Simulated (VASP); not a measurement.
# RaSi2 (Fm-3m) in VASP: a series of runs, part 2 of 2

VASP 6.6.1. Earlier steps stand in the parts before.

### Step 3. Single point, PBEsol (33.12 Å³/atom)

This run uses another cell than the first one, of 33.12 Å³/atom.

The input, INCAR:

```
SYSTEM = RaSi2
ALGO     = Normal         ! electronic algorithm
EDIFF    = 1E-6           ! SCF threshold, eV
ENCUT    = 500            ! plane-wave cutoff, eV
GGA      = PS             ! functional
GGA_COMPAT= .FALSE.      
ISIF     = 2              ! what is computed and relaxed
ISMEAR   = 0              ! smearing method
LASPH    = .TRUE.         ! aspherical terms in the spheres
LCHARG   = .TRUE.         ! write CHGCAR
LELF     = .TRUE.         ! ELF
LREAL    = .FALSE.        ! projectors in reciprocal space
LVHAR    = .TRUE.       
LWAVE    = .FALSE.        ! write WAVECAR
NBANDS   = 16             ! bands
NELM     = 120            ! most SCF steps
PREC     = Accurate       ! precision mode
SIGMA    = 0.05           ! smearing width, eV
```

The input, KPOINTS:

```
k-points
0
G
  8 8 8
  0 0 0
```

The input, POSCAR:

```
RaSi2
1.0
    0.0000000000      3.6759925536      3.6759925536
    3.6759925536      0.0000000000      3.6759925536
    3.6759925536      3.6759925536      0.0000000000
Ra Si
1 2
Direct
    0.0000000000      0.0000000000      0.0000000000
    0.2500000000      0.2500000000      0.2500000000
    0.7500000000      0.7500000000      0.7500000000
```

Potentials or basis: VASP PAW PBE potentials, release 64 (Ra_sv, Si).

Launch:

```console
$ cat potpaw_PBE.64/Ra_sv/POTCAR potpaw_PBE.64/Si/POTCAR > POTCAR
$ mpirun -np 1 vasp_std > vasp.out
```

OUTCAR:

```text
SYSTEM = RaSi2
   EDIFF = 1E-6
   ENCUT = 500
   GGA = PS
   ISIF = 2
   ISMEAR = 0
   LASPH = .TRUE.
   LREAL = .FALSE.
   NELM = 120
   PREC = Accurate

 ion  position               nearest neighbor table
   1  0.000  0.000  0.000-   3 3.18   3 3.18   3 3.18   2 3.18   2 3.18   2 3.18   3 3.18   2 3.18

   2  0.250  0.250  0.250-   1 3.18   1 3.18   1 3.18   1 3.18
   3  0.750  0.750  0.750-   1 3.18   1 3.18   1 3.18   1 3.18

  LATTYP: Found a face centered cubic cell.
 ALAT       =     7.3519851072

  Lattice vectors:

 A1 = (   0.0000000000,   3.6759925536,   3.6759925536)
 A2 = (   3.6759925536,   0.0000000000,   3.6759925536)
 A3 = (   3.6759925536,   3.6759925536,   0.0000000000)

Analysis of symmetry for initial positions (statically):
=====================================================================
 Subroutine PRICEL returns:
 Original cell was already a primitive cell.

 Routine SETGRP: Setting up the symmetry group for a
 face centered cubic supercell.

[... 168 lines left out ...]

 E-fermi :   3.2513     XC(G=0):  -8.8503

 val. band max:        3.2106427985   @ k =   0.2500   0.1250   0.0000
 cond. band min:       3.2580041608   @ k =  -0.2500   0.1250   0.0000
 fundamental gap:      0.0473613623
 Fermi energy:         3.2512935641

 k-point     1 :       0.0000    0.0000    0.0000
  band No.  band energies     occupation
      1     -25.5455      2.00000
      2      -7.5308      2.00000
      3      -7.5308      2.00000
      4      -7.5308      2.00000
      5      -4.6816      2.00000
      6      -1.8632      2.00000
[... 433 lines left out ...]
      3      -7.8156      2.00000
      4      -7.6419      2.00000
      5      -3.1447      2.00000
      6      -2.3585      2.00000
[... 8 lines left out ...]
     15       9.2206      0.00000
     16       9.4701      0.00000

 [... further k-points ...]

------------------------ aborting loop because EDIFF is reached ----------------------------------------

  FORCE on cell =-STRESS in cart. coord.  units (eV):
  Direction    XX          YY          ZZ          XY          YZ          ZX
  --------------------------------------------------------------------------------------
  -------------------------------------------------------------------------------------
  Total        0.0080703      0.0080703      0.0080703      0.0000000     -0.0000000      0.0000000
  in kB        0.1301500      0.1301500      0.1301500      0.0000000     -0.0000000      0.0000000
  external PRESSURE =       0.1301500 kB  Pullay stress =       0.0000000 kB

 VOLUME and BASIS-vectors are now :
 -----------------------------------------------------------------------------
  energy-cutoff  :      500.00
  volume of cell :       99.35
      direct lattice vectors                 reciprocal lattice vectors
     0.000000000  3.675992554  3.675992554    -0.136017686  0.136017686  0.136017686
     3.675992554  0.000000000  3.675992554     0.136017686 -0.136017686  0.136017686
     3.675992554  3.675992554  0.000000000     0.136017686  0.136017686 -0.136017686

 POSITION                                       TOTAL-FORCE (eV/Angst)
 -----------------------------------------------------------------------------------
      0.00000      0.00000      0.00000         0.000000      0.000000     -0.000000
      1.83800      1.83800      1.83800         0.000000      0.000000      0.000000
      5.51399      5.51399      5.51399        -0.000000     -0.000000     -0.000000
 -----------------------------------------------------------------------------------
    total drift:                               -0.000000      0.000000      0.000000

  FREE ENERGIE OF THE ION-ELECTRON SYSTEM (eV)
  ---------------------------------------------------
  free  energy   TOTEN  =       -10.3132543468 eV

  energy  without entropy=      -10.3102014305  energy(sigma->0) =      -10.31172789
```

Wall time 87 s (1 thread of Intel Xeon 8259CL, shared host); peak memory 0.27 GiB.

What came out:

| Quantity | Value |
| --- | --- |
| Free energy | -10.3133 eV |
| Pressure | 0.0 GPa |
| Band gap on the k mesh | zero (bands 9 and 10 overlap by 0.40 eV) |

Levels at points of the mesh, in eV from the Fermi level:
| k point | band 5 | band 6 | band 7 | band 8 | band 9 | band 10 | band 11 | band 12 | band 13 | band 14 |
| --- | --- | --- | --- | --- | --- | --- | --- | --- | --- | --- |
| (0.00, 0.00, 0.00) | -7.93 | -5.11 | -1.75 | -1.75 | -1.75 | 1.88 | 1.88 | 1.88 | 2.90 | 2.90 |
| (0.50, 0.00, 0.00) | -6.90 | -5.35 | -1.10 | -1.10 | 0.06 | 0.19 | 0.83 | 0.83 | 4.00 | 4.00 |
| (0.50, 0.50, 0.00) | -6.36 | -5.39 | -2.72 | -0.28 | -0.28 | 1.41 | 1.41 | 2.62 | 2.69 | 5.15 |

Caveat: the PAW data sets were made with another functional, which shifts forces and pressure a little; spin-orbit coupling is left out, which moves the levels of the heavy elements.

### Step 4. Single point, PBEsol (33.78 Å³/atom)

This run uses another cell than the first one, of 33.78 Å³/atom.

The input, INCAR:

```
SYSTEM = RaSi2
PREC = Accurate ; ENCUT = 500
EDIFF = 1E-6 ; ISMEAR = 0
SIGMA = 0.05 ; LREAL = .False.
LASPH = .True. ; NELM = 120
ALGO = Normal ; ISIF = 2
LWAVE = .False. ; LCHARG = .False.
GGA = PS ; NBANDS = 16
GGA_COMPAT = .False.
```

The input, KPOINTS:

```
regular mesh
0
Gamma
  8 8 8
  0 0 0
```

The input, POSCAR:

```
RaSi2
1.0
    0.0000000000      3.7003375846      3.7003375846
    3.7003375846      0.0000000000      3.7003375846
    3.7003375846      3.7003375846      0.0000000000
Ra Si
1 2
Direct
    0.0000000000      0.0000000000      0.0000000000
    0.2500000000      0.2500000000      0.2500000000
    0.7500000000      0.7500000000      0.7500000000
```

Launch:

```console
$ cat potpaw_PBE.64/Ra_sv/POTCAR potpaw_PBE.64/Si/POTCAR > POTCAR
$ mpirun -np 1 vasp_std > vasp.out
```

Run time: 86 s. Hardware: 1 thread of Intel Xeon 8259CL, shared host; peak memory 0.27 GiB.

Results (log left out):

```yaml
Free_energy: -10.3100 eV
Pressure: -0.5 GPa
Band_gap_on_the_k_mesh: zero (bands 9 and 10 overlap by 0.38 eV)
```

Levels at points of the mesh, in eV from the Fermi level:
| k point | band 5 | band 6 | band 7 | band 8 | band 9 | band 10 | band 11 | band 12 | band 13 | band 14 |
| --- | --- | --- | --- | --- | --- | --- | --- | --- | --- | --- |
| (0.00, 0.00, 0.00) | -7.88 | -5.14 | -1.70 | -1.70 | -1.70 | 1.85 | 1.85 | 1.85 | 2.91 | 2.91 |
| (0.50, 0.00, 0.00) | -6.87 | -5.41 | -1.06 | -1.06 | 0.03 | 0.19 | 0.80 | 0.80 | 3.99 | 3.99 |
| (0.50, 0.50, 0.00) | -6.34 | -5.45 | -2.67 | -0.30 | -0.30 | 1.39 | 1.39 | 2.57 | 2.67 | 5.16 |

Caveat: the PAW data sets were made with another functional, which shifts forces and pressure a little; spin-orbit coupling is left out, which moves the levels of the heavy elements.

### Step 5. The runs side by side

```tsv
cell	gap on the mesh (eV)	pressure (GPa)
a = 5.164 Å, angles 60.0°, 3 atoms	none	0.6
a = 5.199 Å, angles 60.0°, 3 atoms	none	0.0
a = 5.233 Å, angles 60.0°, 3 atoms	none	-0.5
```

Alike in all rows: task single point; level PBEsol; potentials or basis VASP PAW PBE potentials, release 64 (Ra_sv, Si); no spin polarisation; k mesh 8 × 8 × 8; cutoff (eV) 500; smearing gaussian 0.05 eV.

Caveats: the PAW data sets were made with another functional, which shifts forces and pressure a little; spin-orbit coupling is left out, which moves the levels of the heavy elements.

Absolute energies hang on the potentials; compare differences alone.

The gap in the log of VASP goes by the Fermi energy; the results here count the filled bands.